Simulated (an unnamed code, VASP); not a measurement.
# BaCa3F8 in VASP and in the unnamed code

```
CELL_PARAMETERS angstrom
3.97823 -5.68951 0.00000
3.97823 5.68951 0.00000
0.00000 0.00000 3.96085
ATOMIC_POSITIONS crystal
Ba 0.00000 0.00000 0.00000
F 0.38021 0.61979 0.50000
F 0.14508 0.85492 0.50000
F 0.86497 0.60164 0.00000
F 0.60164 0.86497 0.00000
F 0.39836 0.13503 0.00000
F 0.13503 0.39836 0.00000
F 0.85492 0.14508 0.50000
F 0.61979 0.38021 0.50000
Ca 0.50000 0.00000 0.50000
Ca 0.00000 0.50000 0.50000
Ca 0.50000 0.50000 0.00000
```

Alike in both runs: task single point; functional PBE0; k mesh 2 × 2 × 4; no spin polarisation.

|  | VASP | unnamed code |
| --- | --- | --- |
| version | VASP 6.6.1 | unnamed code |
| potentials or method | VASP PAW PBE potentials, release 64 (Ba_sv, F, Ca_sv) | plane waves, PAW |
| plane-wave cutoff (eV) | 520 | 420 |
| occupations | gaussian, width 0.01 eV | fixed |
| valence electrons in the cell | 96 | 96 |

|  | VASP | unnamed code | unnamed code less VASP |
| --- | --- | --- | --- |
| gap on the k mesh at the Fermi level (eV) | 9.36 | 9.40 | +0.044 |
| pressure (GPa) | 1.5 | 0.9 | -0.65 |
| rms of the force components (eV/Å) | 0.004 | 0.027 | +0.0229 |

The unnamed code's warnings: stress exchange threshold loose, stress scf threshold loose.

The k mesh is coarse, so the values compare programs but aren't converged. Neither program's run includes spin-orbit coupling.

Run times:

|  | VASP | unnamed code |
| --- | --- | --- |
| wall time | not given | 33 s |
| run on | 4 cores (one MPI rank each) | 2 threads |
| processor | Intel Xeon 6975P-C (Granite Rapids) | AMD EPYC 7R13 (Zen 3) |
| GPUs | none | 1 NVIDIA H100 GPU |
| launch command | `mpirun -np 4 vasp_std > vasp.out` | not recorded |

Each run was timed once on a shared host, so it is rough. A time includes anything else that the run computed. The unnamed code was a development build. These times show the scale of the cost.
